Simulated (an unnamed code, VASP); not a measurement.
**Two plane-wave programs on Rh**

File INCAR:

```
SYSTEM = Rh
  ALGO = Fast
  EDIFF = 1E-6
  ENCUT = 520
  GGA = PE
  ISIF = 2
  ISMEAR = 0
  LASPH = .True.
  LCHARG = .False.
  LREAL = .False.
  LWAVE = .False.
  NBANDS = 14
  NELM = 60
  PREC = Accurate
  SIGMA = 0.15
```

The input KPOINTS:

```
k-points
0
Gamma
  22 22 22
  0 0 0
```

The input POSCAR:

```
Rh
1.0
    0.0000000000      1.9490887500      1.9015500000
    1.9490887500      0.0000000000      1.9015500000
    1.9490887500      1.9490887500      0.0000000000
Rh
1
Direct
    0.0000000000      0.0000000000      0.0000000000
```

Input for the unnamed code:

```yaml
crystal:
  lattice:
    - [0.0, 1.94908875, 1.90155]
    - [1.94908875, 0.0, 1.90155]
    - [1.94908875, 1.94908875, 0.0]
  atoms:
    - { symbol: Rh, position: [0.0, 0.0, 0.0] }
basis:
  ecutwfc: 420
kpoints:
  mp_grid: { grid: [22, 22, 22] }
hamiltonian:
  xc: pbe
scf:
  occupations: { method: gaussian, width: 0.15 }
output:
  forces: true
  stress: true
  eigenvalues: true
```

Change from the starting cell: strain +0.025 along x and y, +0.000 along z, atoms carried along.

Alike in both runs: task single point; functional PBE; k mesh 22 × 22 × 22; occupations gaussian, width 0.15 eV; no spin polarisation.

|  | VASP | unnamed code |
| --- | --- | --- |
| version | VASP 6.6.1 | unnamed code |
| potentials or method | VASP PAW PBE potentials, release 64 (Rh_pv) | scalar-relativistic, plane waves, PAW |
| plane-wave cutoff (eV) | 520 | 420 |
| valence electrons in the cell | 15 | 17 |

|  | VASP | unnamed code | unnamed code less VASP |
| --- | --- | --- | --- |
| gap on the k mesh at the Fermi level (eV) | none | none | - |
| pressure (GPa) | -6.6 | -6.6 | +0.02 |
| traceless stress, the component that is largest in VASP (GPa) | 3.41 | 3.41 | +0.008 |

A gap of «none» marks a metal or a gap that the smearing closes. The functional is the same, so the differences come from potentials, cutoffs and numerics. VASP's potentials hold 15 valence electrons a cell and the unnamed code's 17, so a difference there can come from the potentials and not from the codes.

How long it took:

|  | unnamed code | VASP |
| --- | --- | --- |
| wall time | 5.5 s | not given |
| run on | 1 thread | 1 core |
| processor | Intel Xeon Platinum 8488C (Sapphire Rapids) | Intel Xeon 6975P-C (Granite Rapids) |
| launch command | `dft run input.yaml --threads 1 --pin off --max-ram 2560MiB --backend cpu --events-out ev --progress --plain --runs-dir out` | `mpirun -np 1 vasp_std > vasp.out` |

Each run was timed once on a shared host, so it is rough. A time includes anything else that the run computed. The unnamed code was a development build.
